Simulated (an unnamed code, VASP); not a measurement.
# One calculation of PtS2, two programs

Contents of INCAR:

```
SYSTEM = PtS2
PREC = Accurate
ENCUT = 570
EDIFF = 1E-6
ISMEAR = -1
SIGMA = 0.05
LREAL = .FALSE.
LASPH = .TRUE.
NELM = 200
ALGO = Normal
ISIF = 2
LWAVE = .FALSE.
LCHARG = .FALSE.
LMAXMIX = 4
LDAU = .TRUE.
LDAUTYPE = 2
LDAUL = 2 -1
LDAUU = 5 0
LDAUJ = 0 0
LDAUPRINT = 1
GGA = PS
NBANDS = 22
GGA_COMPAT = .FALSE.
```

File KPOINTS:

```
Automatic mesh
0
G
  9 9 5
  0 0 0
```

File POSCAR:

```
PtS2
1.0
    3.5432000000      0.0000000000      0.0000000000
   -1.7716000000      3.0685012107      0.0000000000
    0.0000000000      0.0000000000      5.0388000000
Pt S
1 2
Direct
    0.0000000000      0.0000000000      0.0000000000
    0.6666666667      0.3333333333      0.7730000000
    0.3333333333      0.6666666667      0.2270000000
```

Contents of input.yaml:

```yaml
crystal:
  lattice:
    - [3.5432, 0.0, 0.0]
    - [-1.7716, 3.0685012107, 0.0]
    - [0.0, 0.0, 5.0388]
  atoms:
    - { symbol: Pt, position: [0.0, 0.0, 0.0] }
    - { symbol: S, position: [0.6666666667, 0.3333333333, 0.773] }
    - { symbol: S, position: [0.3333333333, 0.6666666667, 0.227] }
hamiltonian:
  xc: pbesol
  pseudopotentials: { kind: paw }
  hubbard: { sites: [{ species: Pt, l: d, u_eff: 5.0 }] }
kpoints:
  mp_grid: { grid: [9, 9, 5] }
scf:
  occupations: { method: fermi_dirac, width: 0.05 }
  n_extra_bands: 7
output:
  forces: true
  stress: true
  eigenvalues: true
  dos: { projected: true, de: 0.05, nscf_kmesh: { grid: [14, 14, 8] } }
```

Alike in both runs: functional PBEsol; k mesh 9 × 9 × 5; occupations fermi-dirac, width 0.05 eV; no spin polarisation; Hubbard terms Pt d U = 5.0 eV.

```csv
,VASP,unnamed code
version,VASP 6.6.1,unnamed code
potentials or method,"VASP PAW PBE potentials, release 64 (Pt_sv_GW, S)",unnamed-code PAW
plane-wave cutoff (eV),570,420
valence electrons in the cell,30,30
task,single point,projected density of states
```

The unnamed code gave:

- gap on the k mesh at the Fermi level (eV): 0.85
- least direct gap on the mesh (eV): 0.96
- pressure (GPa): 7.1
- traceless stress, the component that is largest in VASP (GPa): -0.51
- rms of the force components (eV/Å): 0.509

**Question.** What did VASP give for the same quantities?

**Answer.** gap on the k mesh at the Fermi level (eV): 0.99; least direct gap on the mesh (eV): 1.11; pressure (GPa): 4.9; traceless stress, the component that is largest in VASP (GPa): 0.91; rms of the force components (eV/Å): 0.457.

VASP's potentials were made for PBE, not for PBEsol. The programs project onto different local orbitals, so the same U acts differently, and such runs can settle in different states. Atom by atom the forces differ by 0.052 eV/Å (rms over components).

Spin-orbit coupling is off throughout. Noted on the unnamed code's run: odd divisions of the mesh miss points on the zone boundary, where band edges often lie, so the gap on the mesh can be too wide.

Time and hardware:

- unnamed code: 5.7 s of wall time on 2 threads of an Arm Neoverse V2, started by `dft run input.yaml --threads 2 --pin off --max-ram 5632MiB --backend cpu --events-out ev --progress --plain --runs-dir out`.

Each run was timed once on a shared host, so it is rough. A time includes anything else that the run computed. The unnamed code was a development build.
